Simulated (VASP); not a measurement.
# Zr3BiAs2 (P6/mmm) in VASP: single point with PBE

Aim: the single point of Zr3BiAs2 with PBE.

Program: VASP 6.6.1. These are calculated values, not measurements. Logs are shortened: lines on timing, memory, paths and dates and some standing lists are left out, and cuts for length are marked.

## Step 1: The cell of the first run

The structure is hexagonal, space group P6/mmm (No. 191). Conventional cell: a = 6.719 Å, b = 6.719 Å, c = 3.734 Å, α = 90.00°, β = 90.00°, γ = 120.00°. Zr (site symmetry mmm) has 4 As at 2.69 Å and 4 Zr at 3.36 Å within 3.5 Å. Bi (site symmetry 6/mmm) has 2 Bi at 3.73 Å and 12 Zr at 3.84 Å and 6 As at 3.88 Å within 4.9 Å. As (site symmetry -6m2) has 6 Zr at 2.69 Å within 3.5 Å.

The cell was built from a structure type or drawn by symmetry, and may not be a known phase.

## Step 2: Single point, PBE

Contents of INCAR:

```
SYSTEM = Zr3BiAs2
  PREC = Accurate
  ENCUT = 520
  EDIFF = 1E-7
  ISMEAR = 0
  SIGMA = 0.1
  LREAL = .FALSE.
  LASPH = .TRUE.
  NELM = 100
  ALGO = Fast
  ISIF = 2
  LWAVE = .FALSE.
  LCHARG = .TRUE.
  GGA = PE
  LELF = .TRUE.
  LVHAR = .TRUE.
  NBANDS = 40
```

Contents of KPOINTS:

```
regular mesh
0
G
  6 6 10
  0 0 0
```

Contents of POSCAR:

```
Zr3BiAs2
1.0
    6.7186536800      0.0000000000      0.0000000000
   -3.3593268400      5.8185247661      0.0000000000
    0.0000000000      0.0000000000      3.7340880336
Zr Bi As
3 1 2
Direct
    0.5000000000      0.0000000000      0.5000000000
    0.5000000000      0.5000000000      0.5000000000
    0.0000000000      0.5000000000      0.5000000000
    0.0000000000      0.0000000000      0.0000000000
    0.6666666667      0.3333333333      0.0000000000
    0.3333333333      0.6666666667      0.0000000000
```

Potentials or basis: VASP PAW PBE potentials, release 64 (Zr_sv, Bi_d, As).

Command:

```bash
$ cat potpaw_PBE.64/Zr_sv/POTCAR potpaw_PBE.64/Bi_d/POTCAR potpaw_PBE.64/As/POTCAR > POTCAR
$ mpirun -np 1 vasp_std > vasp.out
```

OUTCAR:

```text
SYSTEM = Zr3BiAs2
   PREC = Accurate
   ENCUT = 520
   EDIFF = 1E-7
   ISMEAR = 0
   LREAL = .FALSE.
   LASPH = .TRUE.
   NELM = 100
   ISIF = 2
   GGA = PE

 ion  position               nearest neighbor table
   1  0.500  0.000  0.500-   5 2.69   6 2.69   5 2.69   6 2.69   2 3.36   3 3.36   2 3.36   3 3.36
                             4 3.84   4 3.84   4 3.84   4 3.84
   2  0.500  0.500  0.500-   5 2.69   6 2.69   5 2.69   6 2.69   1 3.36   1 3.36   3 3.36   3 3.36
                             4 3.84   4 3.84   4 3.84   4 3.84
   3  0.000  0.500  0.500-   5 2.69   6 2.69   5 2.69   6 2.69   1 3.36   1 3.36   2 3.36   2 3.36
                             4 3.84   4 3.84   4 3.84   4 3.84
   4  0.000  0.000  0.000-   2 3.84   3 3.84   2 3.84   3 3.84   3 3.84   3 3.84   2 3.84   2 3.84
                             1 3.84   1 3.84   1 3.84   1 3.84
   5  0.667  0.333  0.000-   1 2.69   1 2.69   3 2.69   3 2.69   2 2.69   2 2.69
   6  0.333  0.667  0.000-   1 2.69   1 2.69   3 2.69   3 2.69   2 2.69   2 2.69

  LATTYP: Found a hexagonal cell.
 ALAT       =     6.7186536800
 C/A-ratio  =     0.5557792099

  Lattice vectors:

 A1 = (   6.7186536800,   0.0000000000,   0.0000000000)
 A2 = (  -3.3593268400,   5.8185247661,   0.0000000000)
 A3 = (   0.0000000000,   0.0000000000,   3.7340880336)

Analysis of symmetry for initial positions (statically):
=====================================================================
 Subroutine PRICEL returns:
 Original cell was already a primitive cell.

 Routine SETGRP: Setting up the symmetry group for a
 hexagonal supercell.

 Subroutine GETGRP returns: Found 24 space group operations
 (whereof 24 operations were pure point group operations)
 out of a pool of 24 trial point group operations.

The static configuration has the point symmetry D_6h.

Analysis of symmetry for dynamics (positions and initial velocities):
=====================================================================
 Subroutine PRICEL returns:
 Original cell was already a primitive cell.

 Routine SETGRP: Setting up the symmetry group for a
 hexagonal supercell.

 Subroutine GETGRP returns: Found 24 space group operations
 (whereof 24 operations were pure point group operations)
 out of a pool of 24 trial point group operations.

The dynamic configuration has the point symmetry D_6h.

 Subroutine INISYM returns: Found 24 space group operations
 (whereof 24 operations are pure point group operations),
 and found     1 'primitive' translations

----------------------------------------------------------------------------------------

                                     Primitive cell

  volume of cell :     145.9754

  direct lattice vectors                    reciprocal lattice vectors
     6.718653680  0.000000000  0.000000000     0.148839343  0.085932435  0.000000000
    -3.359326840  5.818524766  0.000000000     0.000000000  0.171864870  0.000000000
     0.000000000  0.000000000  3.734088034     0.000000000  0.000000000  0.267803006

  length of vectors
     6.718653680  6.718653680  3.734088034     0.171864870  0.171864870  0.267803006

  position of ions in fractional coordinates (direct lattice)
     0.500000000  0.000000000  0.500000000
     0.500000000  0.500000000  0.500000000
     0.000000000  0.500000000  0.500000000
     0.000000000  0.000000000  0.000000000
     0.666666667  0.333333333  0.000000000
     0.333333333  0.666666667  0.000000000

  ion indices of the primitive-cell ions
   primitive index   ion index
                 1           1
                 2           2
                 3           3
                 4           4
                 5           5
                 6           6

----------------------------------------------------------------------------------------

 KPOINTS: regular mesh

Automatic generation of k-mesh.
 Grid dimensions read from file:
 generate k-points for:    6    6   10

 Generating k-lattice:

  Cartesian coordinates                     Fractional coordinates (reciprocal lattice)
     0.024806557  0.014322072  0.000000000     0.166666667 -0.000000000  0.000000000
     0.000000000  0.028644145  0.000000000     0.000000000  0.166666667  0.000000000
     0.000000000  0.000000000  0.026780301     0.000000000  0.000000000  0.100000000

  Length of vectors
     0.028644145  0.028644145  0.026780301

  Shift w.r.t. Gamma in fractional coordinates (k-lattice)
     0.000000000  0.000000000  0.000000000

 Subroutine IBZKPT returns following result:
 ===========================================

 Found     42 irreducible k-points:

 Following reciprocal coordinates:
            Coordinates               Weight
  0.000000  0.000000  0.000000      1.000000
  0.166667  0.000000  0.000000      6.000000
  0.333333  0.000000  0.000000      6.000000
  0.500000  0.000000  0.000000      3.000000
  0.166667  0.166667  0.000000      6.000000
  0.333333  0.166667  0.000000     12.000000
[... 16 lines left out ...]
  0.166667  0.000000  0.300000     12.000000
  0.333333  0.000000  0.300000     12.000000
 [... further k-points ...]
   k-points           NKPTS =     42   k-points in BZ     NKDIM =     42   number of bands    NBANDS=     40
   number of dos      NEDOS =    301   number of ions     NIONS =      6
   total plane-waves  NPLWV =  70000
   dimension x,y,z NGX =    50 NGY =   50 NGZ =   28
   dimension x,y,z NGXF=   100 NGYF=  100 NGZF=   56
   ions per type =               3   1   2
   NGX,Y,Z   is equivalent  to a cutoff of  12.37, 12.37, 12.47 a.u.
   NGXF,Y,Z  is equivalent  to a cutoff of  24.74, 24.74, 24.93 a.u.
 SYSTEM =  Zr3BiAs2
   PREC   = accura    normal or accurate (medium, high low for compatibility)
   ISTART =      0    job   : 0-new  1-cont  2-samecut
   ICHARG =      2    charge: 1-file 2-atom 10-const
   ISPIN  =      1    spin polarized calculation?
   LNONCOLLINEAR =      F non collinear calculations
   LSORBIT =      F    spin-orbit coupling
   LASPH  =      T    aspherical Exc in radial PAW
   ENCUT  =  520.0 eV  38.22 Ry    6.18 a.u.  12.49 12.49  6.94*2*pi/ulx,y,z
   NELM   =    100;   NELMIN=  2; NELMDL= -5     # of ELM steps
   EDIFF  = 0.1E-06   stopping-criterion for ELM
   LREAL  =      F    real-space projection
   EDIFFG = 0.1E-05   stopping-criterion for IOM
   NSW    =      0    number of steps for IOM
   IBRION =     -1    ionic relax: 0-MD 1-quasi-New 2-CG
   NFREE  =      0    steps in history (QN), initial steepest desc. (CG)
   ISIF   =      2    stress and relaxation
   ISYM   =      2    0-nonsym 1-usesym 2-fastsym
   POTIM  = 0.5000    time-step for ionic-motion
   TEBEG  =    0.0;   TEEND  =   0.0 temperature during run
   PSTRESS=    0.0 pullay stress
   NELECT =      61.0000    total number of electrons
   NUPDOWN=      -1.0000    fix difference up-down
   EMIN   =  10.00;   EMAX   =-10.00  energy-range for DOS
   EFERMI =   0.00;   METHOD = LEGACY
   ISMEAR =     0;   SIGMA  =   0.10  broadening in eV -4-tet -1-fermi 0-gaus
   EFERMI_NEDOS =   21; number of points for ismear=-14 and -15
   IALGO  =     68    algorithm
   IMIX   =      4    mixing-type and parameters
     AMIX     =   0.40;   BMIX     =  1.00
     AMIX_MAG =   1.60;   BMIX_MAG =  1.00
  volume/ion in A,a.u.               =      24.33       164.18
  Fermi-wavevector in a.u.,A,eV,Ry     =   1.223935  2.312901 20.381744  1.498016
  Thomas-Fermi vector in A             =   2.359027
   LORBIT       =      0    0 simple, 1 ext, 2 COOP (PROOUT), +10 PAW based schemes
   GGA     = PE    functional components
   LHFCALC =     F    Hartree Fock is set to
   AEXX    =    0.0000 exact exchange contribution
   IVDW    =     0    specifies the selected vdW correction
   LEPSILON=     F    determine dielectric tensor
   LRPA    =     F    only Hartree local field effects (RPA)
 non-spin polarized calculation
 RMM-DIIS sequential band-by-band and
 Gauss-broadening in eV      SIGMA  =   0.10
  energy-cutoff  :      520.00
  volume of cell :      145.98
 maximum number of plane-waves:      3962
 NGX is ok and might be reduce to    50
   NGX = 25   NGY = 25   NGZ = 13

 number of electron      61.0000000 magnetization

 Free energy of the ion-electron system (eV)
  ---------------------------------------------------
  ext. energy  EPLUGINS =         0.00000000
  ---------------------------------------------------
  free energy    TOTEN  =       -41.93027245 eV

  energy without entropy =      -41.90631938  energy(sigma->0) =      -41.91829592

 E-fermi :   7.5537     XC(G=0): -10.4436

 val. band max:        7.4922197937   @ k =   0.3333   0.1667   0.4000
 cond. band min:       7.5589062740   @ k =   0.3333   0.1667   0.3000
 fundamental gap:      0.0666864803
 Fermi energy:         7.5536975454

 k-point     1 :       0.0000    0.0000    0.0000
  band No.  band energies     occupation
      1     -41.7506      2.00000
      2     -41.7086      2.00000
      3     -41.7086      2.00000
      4     -20.0532      2.00000
      5     -19.9118      2.00000
      6     -19.9118      2.00000
[... 32 lines left out ...]
     39       9.9572      0.00000
     40      10.0878      0.00000

 k-point     2 :       0.1667    0.0000    0.0000
  band No.  band energies     occupation
      1     -41.7482      2.00000
      2     -41.7111      2.00000
      3     -41.7086      2.00000
      4     -20.0277      2.00000
      5     -19.9079      2.00000
      6     -19.8973      2.00000
[... 32 lines left out ...]
     39       9.9993      0.00000
     40      10.2742      0.00000

 k-point     3 :       0.3333    0.0000    0.0000
  band No.  band energies     occupation
      1     -41.7418      2.00000
      2     -41.7175      2.00000
      3     -41.7086      2.00000
      4     -19.9742      2.00000
      5     -19.8817      2.00000
      6     -19.8583      2.00000
[... 853 lines left out ...]
  band No.  band energies     occupation
      1     -41.7428      2.00000
      2     -41.7060      2.00000
      3     -41.7036      2.00000
      4     -19.9973      2.00000
      5     -19.9160      2.00000
      6     -19.8966      2.00000
[... 32 lines left out ...]
     39      10.6588      0.00000
     40      10.6861      0.00000

 k-point    24 :       0.3333    0.0000    0.3000
  band No.  band energies     occupation
      1     -41.7365      2.00000
      2     -41.7124      2.00000
      3     -41.7036      2.00000
      4     -19.9489      2.00000
      5     -19.9019      2.00000
      6     -19.8691      2.00000
[... 32 lines left out ...]
     39      10.2300      0.00000
     40      10.3431      0.00000

 [... further k-points ...]

------------------------ aborting loop because EDIFF is reached ----------------------------------------

  FORCE on cell =-STRESS in cart. coord.  units (eV):
  Direction    XX          YY          ZZ          XY          YZ          ZX
  --------------------------------------------------------------------------------------
  -------------------------------------------------------------------------------------
  Total        0.1033781      0.1033781      0.2177374      0.0000000     -0.0000000      0.0000000
  in kB        1.1346440      1.1346440      2.3898131      0.0000000     -0.0000000      0.0000000
  external PRESSURE =       1.5530337 kB  Pullay stress =       0.0000000 kB

 VOLUME and BASIS-vectors are now :
 -----------------------------------------------------------------------------
  energy-cutoff  :      520.00
  volume of cell :      145.98
      direct lattice vectors                 reciprocal lattice vectors
     6.718653680  0.000000000  0.000000000     0.148839343  0.085932435  0.000000000
    -3.359326840  5.818524766  0.000000000     0.000000000  0.171864870  0.000000000
     0.000000000  0.000000000  3.734088034     0.000000000  0.000000000  0.267803006

 POSITION                                       TOTAL-FORCE (eV/Angst)
 -----------------------------------------------------------------------------------
      3.35933      0.00000      1.86704        -0.000000     -0.000000      0.000000
      1.67966      2.90926      1.86704         0.000000     -0.000000      0.000000
     -1.67966      2.90926      1.86704        -0.000000     -0.000000      0.000000
      0.00000      0.00000      0.00000         0.000000     -0.000000      0.000000
      3.35933      1.93951      0.00000         0.000000      0.000000      0.000000
     -0.00000      3.87902      0.00000        -0.000000     -0.000000      0.000000
 -----------------------------------------------------------------------------------
    total drift:                               -0.000000     -0.000000      0.000000

  FREE ENERGIE OF THE ION-ELECTRON SYSTEM (eV)
  ---------------------------------------------------
  free  energy   TOTEN  =       -41.9302724532 eV

  energy  without entropy=      -41.9063193812  energy(sigma->0) =      -41.91829592
```

It took 16 min on 1 thread of Intel Xeon Platinum 8488C (Sapphire Rapids), shared host; peak memory 0.39 GiB.

What came out:

- Free energy: -41.9303 eV
- Pressure: 0.2 GPa
- Band gap on the k mesh: zero (an odd number of electrons rules out a gap without spin polarisation)

Caveat: spin-orbit coupling is left out, which moves the levels of the heavy elements.
